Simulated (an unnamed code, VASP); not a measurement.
## One calculation of SbC2, two programs

```xyz
3
Lattice="-2.0933 2.0933 3.0728 2.0933 -2.0933 3.0728 2.0933 2.0933 -3.0728" Properties=species:S:1:pos:R:3 pbc="T T T"
Sb    0.0000    0.0000    0.0000
C     0.0000    0.0000    3.7141
C     0.0000    0.0000    2.4314
```

Alike in both runs: functional PBE; k mesh 16 × 16 × 16; occupations gaussian, width 0.1 eV; no spin polarisation.

The unnamed code relaxed the structure, and its values are those at the end. VASP's run is a single point on that final structure, the one shown.

```csv
,VASP,unnamed code
version,VASP 6.6.1,unnamed code
potentials or method,"VASP PAW PBE potentials, release 64 (Sb_d_GW, C)","scalar-relativistic, plane waves, PAW"
plane-wave cutoff (eV),700,420
valence electrons in the cell,23,23
```

The unnamed code gave:

```
gap on the k mesh at the Fermi level (eV) : none
pressure (GPa)                            : 0.0
rms of the force components (eV/Å)        : 0.000
```

Question: Which values does VASP return?

Answer: gap on the k mesh at the Fermi level (eV): none; pressure (GPa): 0.0; rms of the force components (eV/Å): 0.043.

A gap of «none» marks a metal or a gap that the smearing closes. With one functional, cell and mesh, what is left measures potentials, basis and numerics.

Neither program's run includes spin-orbit coupling.

How long it took:

|  | unnamed code | VASP |
| --- | --- | --- |
| wall time | 59 s | not given |
| run on | 1 thread | 1 core |
| processor | Arm Neoverse V2 | Intel Xeon Platinum 8259CL (Skylake/Cascade Lake) |
| launch command | `dft run input.yaml --threads 1 --pin off --max-ram 2560MiB --backend cpu --events-out ev --progress --plain --runs-dir out` | `mpirun -np 1 vasp_std > vasp.out` |

Each run was timed once on a shared host, so it is rough. The unnamed code's time covers its whole relaxation, of 4 steps. The unnamed code was a development build. These times show the scale of the cost.
